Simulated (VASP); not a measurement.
# Si3N2 (C2/m) in VASP: single point with PBE

Aim: the single point of Si3N2 with PBE.

Program: VASP 6.6.1. These are calculated values, not measurements. Logs are shortened: lines on timing, memory, paths and dates and some standing lists are left out, and cuts for length are marked.

## 1. The cell of the first run

Symmetry: C2/m, No. 12, monoclinic system. Conventional cell: a = 5.544 Å, b = 8.234 Å, c = 3.385 Å, α = 90.00°, β = 123.05°, γ = 90.00°. Within 2.3 Å of Si (site symmetry 2) lie 2 N at 1.67 Å and 1 Si at 2.24 Å. Within 3.6 Å of Si (site symmetry 2/m) lie 8 N at 2.48 to 3.54 Å and 12 Si at 2.99 to 3.38 Å. N (site symmetry -1) has 2 Si at 1.67 Å within 2.2 Å.

The cell was generated, and may not be a known phase.

## 2. Single point, PBE

INCAR

```
SYSTEM = Si3N2
PREC = Accurate
ENCUT = 600
EDIFF = 1E-6
ISMEAR = 0
SIGMA = 0.2
LREAL = .False.
LASPH = .True.
NELM = 120
ALGO = Normal
ISIF = 2
LWAVE = .False.
LCHARG = .False.
GGA = PE
NBANDS = 19
GGA_COMPAT = .False.
```

KPOINTS

```
regular mesh
0
Gamma
  4 4 4
  0 0 0
```

POSCAR

```
Si3N2
1.0
    2.7666750741     -4.1167947391      0.1709564784
    2.7666750741      4.1167947391      0.1709564784
   -2.0175954245      0.0000000000      2.7177562639
Si N
3 2
Direct
    0.3637244468      0.6362755532      0.5000000000
    0.6362755532      0.3637244468      0.5000000000
    0.0000000000      0.0000000000      0.5000000000
    0.0000000000      0.5000000000      0.5000000000
    0.5000000000      0.0000000000      0.5000000000
```

Potentials or basis: VASP PAW PBE potentials, release 64 (Si, N).

Launch:

```bash
$ cat potpaw_PBE.64/Si/POTCAR potpaw_PBE.64/N/POTCAR > POTCAR
$ mpirun -np 1 vasp_std > vasp.out
```

OUTCAR:

```text
SYSTEM = Si3N2
   PREC = Accurate
   ENCUT = 600
   EDIFF = 1E-6
   ISMEAR = 0
   LREAL = .False.
   LASPH = .True.
   NELM = 120
   ISIF = 2
   GGA = PE

 ion  position               nearest neighbor table
   1  0.364  0.636  0.500-   4 1.67   5 1.67   2 2.24   3 2.99   3 2.99   3 2.99
   2  0.636  0.364  0.500-   4 1.67   5 1.67   1 2.24   3 2.99   3 2.99   3 2.99
   3  0.000  0.000  0.500-   2 2.99   1 2.99   2 2.99   1 2.99   1 2.99   2 2.99
   4  0.000  0.500  0.500-   1 1.67   2 1.67
   5  0.500  0.000  0.500-   1 1.67   2 1.67

  LATTYP: Found a base centered monoclinic cell.
 ALAT       =     5.5439037088
 B/A-ratio  =     1.4851609823
 C/A-ratio  =     0.6105450308
 COS(beta)  =    -0.5454204281

  Lattice vectors:

 A1 = (   2.7666750741,  -4.1167947391,   0.1709564784)
 A2 = (   2.7666750741,   4.1167947391,   0.1709564784)
 A3 = (  -2.0175954245,   0.0000000000,   2.7177562639)

Analysis of symmetry for initial positions (statically):
=====================================================================
 Subroutine PRICEL returns:
 Original cell was already a primitive cell.

 Routine SETGRP: Setting up the symmetry group for a
 base centered monoclinic supercell.

 Subroutine GETGRP returns: Found  4 space group operations
 (whereof  4 operations were pure point group operations)
 out of a pool of  4 trial point group operations.

The static configuration has the point symmetry C_2h.

Analysis of symmetry for dynamics (positions and initial velocities):
=====================================================================
 Subroutine PRICEL returns:
 Original cell was already a primitive cell.

 Routine SETGRP: Setting up the symmetry group for a
 base centered monoclinic supercell.

 Subroutine GETGRP returns: Found  4 space group operations
 (whereof  4 operations were pure point group operations)
 out of a pool of  4 trial point group operations.

The dynamic configuration has the point symmetry C_2h.

 Subroutine INISYM returns: Found  4 space group operations
 (whereof  4 operations are pure point group operations),
 and found     1 'primitive' translations

----------------------------------------------------------------------------------------

                                     Primitive cell

  volume of cell :      64.7495

  direct lattice vectors                    reciprocal lattice vectors
     2.766675074 -4.116794739  0.170956478     0.172795793 -0.121453711  0.128279348
[... 87 lines left out ...]
   LSORBIT =      F    spin-orbit coupling
   LASPH  =      T    aspherical Exc in radial PAW
   ENCUT  =  600.0 eV  44.10 Ry    6.64 a.u.   9.91  9.91  6.76*2*pi/ulx,y,z
   NELM   =    120;   NELMIN=  2; NELMDL= -5     # of ELM steps
   EDIFF  = 0.1E-05   stopping-criterion for ELM
   LREAL  =      F    real-space projection
[... 7 lines left out ...]
   TEBEG  =    0.0;   TEEND  =   0.0 temperature during run
   PSTRESS=    0.0 pullay stress
   NELECT =      22.0000    total number of electrons
   NUPDOWN=      -1.0000    fix difference up-down
   EMIN   =  10.00;   EMAX   =-10.00  energy-range for DOS
   EFERMI =   0.00;   METHOD = LEGACY
   ISMEAR =     0;   SIGMA  =   0.20  broadening in eV -4-tet -1-fermi 0-gaus
   EFERMI_NEDOS =   21; number of points for ismear=-14 and -15
   IALGO  =     38    algorithm
   IMIX   =      4    mixing-type and parameters
     AMIX     =   0.40;   BMIX     =  1.00
     AMIX_MAG =   1.60;   BMIX_MAG =  1.00
  volume/ion in A,a.u.               =      12.95        87.39
  Fermi-wavevector in a.u.,A,eV,Ry     =   1.142361  2.158750 17.755463  1.304990
  Thomas-Fermi vector in A             =   2.279060
   LORBIT       =      0    0 simple, 1 ext, 2 COOP (PROOUT), +10 PAW based schemes
   GGA     = PE    functional components
   LHFCALC =     F    Hartree Fock is set to
   AEXX    =    0.0000 exact exchange contribution
   IVDW    =     0    specifies the selected vdW correction
   LEPSILON=     F    determine dielectric tensor
   LRPA    =     F    only Hartree local field effects (RPA)
 non-spin polarized calculation
 Gauss-broadening in eV      SIGMA  =   0.20
  energy-cutoff  :      600.00
  volume of cell :       64.75
 maximum number of plane-waves:      2178
   NGX = 19   NGY = 19   NGZ = 13

 number of electron      22.0000000 magnetization

 Free energy of the ion-electron system (eV)
  ---------------------------------------------------
  ext. energy  EPLUGINS =         0.00000000
  ---------------------------------------------------
  free energy    TOTEN  =       -31.22884835 eV

  energy without entropy =      -31.19911513  energy(sigma->0) =      -31.21398174

 E-fermi :   7.8651     XC(G=0): -10.6828

 val. band max:        7.8480813050   @ k =  -0.2500   0.5000   0.2500
 cond. band min:       7.9122970994   @ k =  -0.2500   0.2500   0.2500
 fundamental gap:      0.0642157944
 Fermi energy:         7.8650669198

 k-point     1 :       0.0000    0.0000    0.0000
  band No.  band energies     occupation
      1     -10.2693      2.00000
      2      -7.5807      2.00000
      3      -2.4658      2.00000
      4      -0.8618      2.00000
      5       0.3472      2.00000
      6       1.1381      2.00000
[... 505 lines left out ...]
      6       1.0977      2.00000
[... 11 lines left out ...]
     18      15.0477      0.00000
     19      15.4897      0.00000

------------------------ aborting loop because EDIFF is reached ----------------------------------------

  FORCE on cell =-STRESS in cart. coord.  units (eV):
  Direction    XX          YY          ZZ          XY          YZ          ZX
  --------------------------------------------------------------------------------------
  -------------------------------------------------------------------------------------
  Total       -0.2720036      0.0135030      0.1154722      0.0000000      0.0000000      0.0068639
  in kB       -6.7305219      0.3341216      2.8572709      0.0000000      0.0000000      0.1698416
  external PRESSURE =      -1.1797098 kB  Pullay stress =       0.0000000 kB

 VOLUME and BASIS-vectors are now :
 -----------------------------------------------------------------------------
  energy-cutoff  :      600.00
  volume of cell :       64.75
      direct lattice vectors                 reciprocal lattice vectors
     2.766675074 -4.116794739  0.170956478     0.172795793 -0.121453711  0.128279348
     2.766675074  4.116794739  0.170956478     0.172795793  0.121453711  0.128279348
    -2.017595425  0.000000000  2.717756264    -0.021738933  0.000000000  0.351812133

 POSITION                                       TOTAL-FORCE (eV/Angst)
 -----------------------------------------------------------------------------------
      1.75788      1.12204      1.52983        -0.000000     -0.002093     -0.000000
      1.75788     -1.12204      1.52983        -0.000000      0.002093      0.000000
     -1.00880      0.00000      1.35888         0.000000     -0.000000      0.000000
      0.37454      2.05840      1.44436         0.000000      0.000000      0.000000
      0.37454     -2.05840      1.44436         0.000000      0.000000      0.000000
 -----------------------------------------------------------------------------------
    total drift:                                0.000000     -0.000000     -0.000000

  FREE ENERGIE OF THE ION-ELECTRON SYSTEM (eV)
  ---------------------------------------------------
  free  energy   TOTEN  =       -31.2288483475 eV

  energy  without entropy=      -31.1991151349  energy(sigma->0) =      -31.21398174
```

OSZICAR:

```text
N       E                     dE             d eps       ncg     rms          rms(c)
DAV:   1     0.741670574299E+02    0.74167E+02   -0.11192E+04   912   0.116E+03
DAV:   2    -0.294587679733E+02   -0.10363E+03   -0.99709E+02  1170   0.211E+02
DAV:   3    -0.359612864460E+02   -0.65025E+01   -0.64530E+01  1151   0.551E+01
DAV:   4    -0.360231330176E+02   -0.61847E-01   -0.61795E-01  1170   0.579E+00
DAV:   5    -0.360235986391E+02   -0.46562E-03   -0.46558E-03  1092   0.502E-01    0.151E+01
DAV:   6    -0.312485415813E+02    0.47751E+01   -0.19083E+01  1155   0.305E+01    0.706E+00
DAV:   7    -0.312777980871E+02   -0.29257E-01   -0.18116E+00  1010   0.919E+00    0.367E+00
DAV:   8    -0.312384569896E+02    0.39341E-01   -0.18977E-01  1114   0.277E+00    0.997E-01
DAV:   9    -0.312286085515E+02    0.98484E-02   -0.36714E-02  1177   0.128E+00    0.231E-01
DAV:  10    -0.312288049362E+02   -0.19638E-03   -0.44133E-03  1066   0.458E-01    0.112E-01
DAV:  11    -0.312288434394E+02   -0.38503E-04   -0.16546E-04  1079   0.929E-02    0.469E-02
DAV:  12    -0.312288493553E+02   -0.59160E-05   -0.21365E-05  1123   0.250E-02    0.111E-02
DAV:  13    -0.312288483243E+02    0.10310E-05   -0.59808E-06  1039   0.158E-02    0.412E-03
DAV:  14    -0.312288483475E+02   -0.23151E-07   -0.71606E-07   576   0.557E-03
   1 F= -.31228848E+02 E0= -.31213982E+02  d E =-.297332E-01
```

It took 35 s on 1 thread of Intel Xeon (Emerald Rapids), shared host; peak memory 0.2 GiB.

What came out:

```yaml
Free_energy: -31.2288 eV
Pressure: -0.1 GPa
Band_gap_on_the_k_mesh: zero (bands 11 and 12 overlap by 2.35 eV)
```

Forces in eV/Å, atoms in the order of the input:
```
Si   0.000 -0.002  0.000
Si   0.000  0.002  0.000
Si   0.000  0.000  0.000
N    0.000  0.000  0.000
N    0.000  0.000  0.000
```

Caveat: the k points lie up to 0.50 Å⁻¹ apart, too coarse for converged energies and pressures of a metal.

The gap in the log of VASP goes by the Fermi energy; the results here count the filled bands.